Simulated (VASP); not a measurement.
The system is Dy2H.

```
Dy H
1.0
     5.17478    0.00000    0.00000
     0.00000    5.17478    0.00000
     0.00000    0.00000    4.98163
Dy H
4 2
Direct
  0.25487 0.25487 0.53643
  0.74513 0.74513 0.53643
  0.74513 0.25487 0.53643
  0.25487 0.74513 0.53643
  0.00000 0.00000 0.32540
  0.50000 0.50000 0.29960
```

The cell was generated, and may not be a known phase.

- Program: VASP 6.6.1
- Task: relaxation of cell and atoms
- Functional: PBE
- Potentials or basis: VASP PAW PBE potentials, release 64 (Dy_3, H), 4f in core
- Cutoff: 500 eV
- k mesh: 3 × 3 × 3
- Occupations: gaussian, width 0.2 eV
- Spin: no spin polarisation

At the start: pressure 22.1 GPa; volume 22.23 Å³/atom.

**Question.** Where does the relaxation end?

**Answer.** Over 21 steps the energy falls by 1372.0 meV/atom and the volume is 22.47 Å³/atom (+1.1 %); space group P4mm (No. 99, to 0.1 Å) before, P4/mmm (No. 123, to 0.1 Å).

Step by step:
| step | energy change (eV) | largest force (eV/Å) | pressure (GPa) | volume (Å³) |
| --- | --- | --- | --- | --- |
| 1 | 0.0000 | 1.0433 | 22.09 | 133.40 |
| 2 | -5.4315 | 0.6992 | -2.75 | 197.94 |
| 3 | -5.4367 | 0.6753 | -2.06 | 193.11 |
| 4 | -5.4388 | 0.6825 | -2.26 | 194.49 |
| 5 | -5.9795 | 0.6216 | -2.74 | 184.73 |
| 6 | -7.0429 | 0.5718 | -3.47 | 165.40 |
| 7 | -7.2390 | 0.2161 | 3.27 | 123.74 |
| 8 | -7.5949 | 0.4751 | -3.12 | 150.71 |
| 9 | -7.8304 | 0.3757 | -1.44 | 136.11 |
| 10 | -7.8310 | 0.3873 | -1.74 | 137.70 |
| 11 | -7.9046 | 0.3550 | 1.30 | 127.77 |
| 12 | -7.9080 | 0.3598 | 0.74 | 129.36 |
| 13 | -7.9592 | 0.4159 | 0.75 | 130.06 |
| 14 | -8.0975 | 0.3524 | 0.73 | 132.15 |
| 15 | -8.0385 | 1.0523 | 0.72 | 136.26 |
| 16 | -8.1396 | 0.5741 | 0.72 | 133.70 |
| 17 | -8.1665 | 0.5075 | 0.41 | 134.75 |
| 18 | -8.2082 | 0.3082 | -0.49 | 137.94 |
| 19 | -8.2093 | 0.2717 | -0.65 | 138.55 |
| 20 | -8.2212 | 0.1842 | -0.42 | 137.41 |
| 21 | -8.2321 | 0.0192 | 0.18 | 134.82 |

Final structure:
```
Dy H
1.0
     6.38282    0.00000    0.00000
     0.00000    6.38282    0.00000
     0.00000    0.00000    3.30920
Dy H
4 2
Cartesian
  1.5968 1.5968 1.5273
  4.7860 4.7860 1.5273
  4.7860 1.5968 1.5273
  1.5968 4.7860 1.5273
  0.0000 0.0000 1.5437
  3.1914 3.1914 1.5160
```

Caveat: the k points lie up to 0.63 Å⁻¹ apart in the final cell, too coarse for converged energies and pressures of a metal; the highest band is partly filled, so the run has too few bands; a cell axis changed by over 15 % at a fixed basis, so the end point is rough.

Time and hardware: the PBE cell relaxation behind this (6 atoms in its input) needed 5.3 min of wall time on one MPI rank of Intel Xeon Platinum 8488C (Sapphire Rapids). The command was `mpirun -np 1 vasp_std > vasp.out`. The host was shared with other jobs, which can slow a run.
